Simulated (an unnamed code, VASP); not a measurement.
## TiB: VASP beside the unnamed code

```
CELL_PARAMETERS angstrom
0.00000 2.43189 2.43189
2.43189 0.00000 2.43189
2.43189 2.43189 0.00000
ATOMIC_POSITIONS crystal
Ti 0.75000 0.75000 0.75000
B 0.00000 0.00000 0.00000
```

Alike in both runs: functional LDA; k mesh 16 × 16 × 16; occupations fermi-dirac, width 0.15 eV; no spin polarisation.

The unnamed code relaxed the structure, and its values are those at the end. VASP's run is a single point on that final structure, the one shown.

|  | VASP | unnamed code |
| --- | --- | --- |
| version | VASP 6.6.1 | unnamed code |
| potentials or method | VASP PAW LDA potentials, release 64 (Ti_sv, B) | scalar-relativistic, plane waves, PAW |
| plane-wave cutoff (eV) | 520 | 420 |
| valence electrons in the cell | 15 | 15 |

|  | VASP | unnamed code | unnamed code less VASP |
| --- | --- | --- | --- |
| gap on the k mesh at the Fermi level (eV) | none | none | - |
| pressure (GPa) | 0.1 | 0.0 | -0.11 |

LDA's correlation is that of Perdew and Zunger in VASP and of Perdew and Wang (1992) in the unnamed code. A gap of «none» marks a metal or a gap that the smearing closes.

Run times:

- unnamed code: 18 s of wall time on 1 thread of an Arm Neoverse V2, started by `dft run input.yaml --threads 1 --pin off --max-ram 3072MiB --backend cpu --events-out ev --progress --plain --runs-dir out`.

Each time is that of a single run on a host shared with other jobs, which can slow it. The unnamed code's time covers its whole relaxation, of 4 steps. The unnamed code was a development build. These times show the scale of the cost.
